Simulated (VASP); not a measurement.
A run of VASP 6.6.1:

INCAR

```
  ALGO = Normal
  EDIFF = 1E-7
  ENCUT = 520
  GGA = PE
  ISIF = 2
  ISMEAR = -1
  IVDW = 12
  LASPH = T
  LCHARG = T
  LELF = T
  LREAL = Auto
  LVHAR = T
  LWAVE = F
  NBANDS = 89
  NELM = 100
  PREC = Accurate
  SIGMA = 0.05
```

KPOINTS

```
k-points
0
Gamma
  1 1 1
```

The input POSCAR:

```
H16C13S10
1.0
    8.7171280000      0.0000000000      0.0000000000
    0.0000000000      8.7171280000      0.0000000000
    0.0000000000      0.0000000000      8.7171280000
C H S
13 16 10
Direct
    0.3886575859      0.9018158710      0.7458966762
    0.3444092230      0.9693173567      0.6159736945
   -0.0726699886      0.3622838062      0.1389352118
    0.0801488661      0.3547539681      0.1382502096
    0.0473786500      0.7717001210      0.8742103189
    0.0299205289      0.9159490334      0.9218145750
    0.6848565394      0.8130103533      0.2061748158
    0.6743880448      0.7910060562      0.0554370847
    0.5131660779      0.2114980134      0.2387243582
    0.1562607930      0.4128287236      0.6720436308
    0.8414775967      0.0861937647      0.5938199217
    0.2596986200      0.6866016781      0.3268604122
    0.7136310800      0.5930814258      0.6912356636
    0.3508764500      0.9434883052      0.8578425588
    0.4621254237      0.8002190695      0.7454649036
    0.2724819422      1.0718655935      0.6163191401
    0.3780016875      0.9232800298      0.5044015972
   -0.1435310201      0.2614612570      0.1601607616
   -0.1330993338      0.4700039142      0.1179311688
    0.1407113187      0.2470088036      0.1579381688
    0.1505330671      0.4562027400      0.1185146188
    0.1241633903      0.7428869458      0.7798887313
   -0.0145322725      0.6771603505      0.9279974596
    0.0917463331      1.0107508982      0.8683846260
   -0.0483018630      0.9448926059      1.0150664984
    0.6504403872      0.9202224295      0.2608701762
    0.7277759987      0.7231255787      0.2818643730
    0.6306075250      0.8792166624     -0.0218698711
    0.7081698542      0.6828107585      0.0026084908
    0.5252307756      0.2327899291      0.4159297167
    0.4999290782      0.1885029826      0.0609711568
    0.2791255827      0.3772877919      0.7977970246
    0.0319840453      0.4502519257      0.5497512496
    0.7407577714      0.0976935697      0.7410858682
    0.9421105270      0.0710493111      0.4467226005
    0.1106601052      0.7716360008      0.2753998537
    0.4082762667      0.6001147179      0.3772782906
    0.6677969502      0.4533078127      0.7936144075
    0.7631893920      0.7330899446      0.5919161571
```

Potentials or basis: VASP PAW PBE potentials, release 64 (C, H, S).

Run with:

```console
$ cat potpaw_PBE.64/C/POTCAR potpaw_PBE.64/H/POTCAR potpaw_PBE.64/S/POTCAR > POTCAR
$ mpirun -np 1 vasp_gam > vasp.out
```

Hardware: 1 thread of AMD EPYC 7R13 Processor (Zen 3), on a shared host.

Question: How long does it take, and how much memory?

Answer: Run time: 2.1 min on 1 thread of AMD EPYC 7R13 Processor (Zen 3), on a shared host, peak memory 0.62 GiB. Counts: scf iterations 19, k points 1.
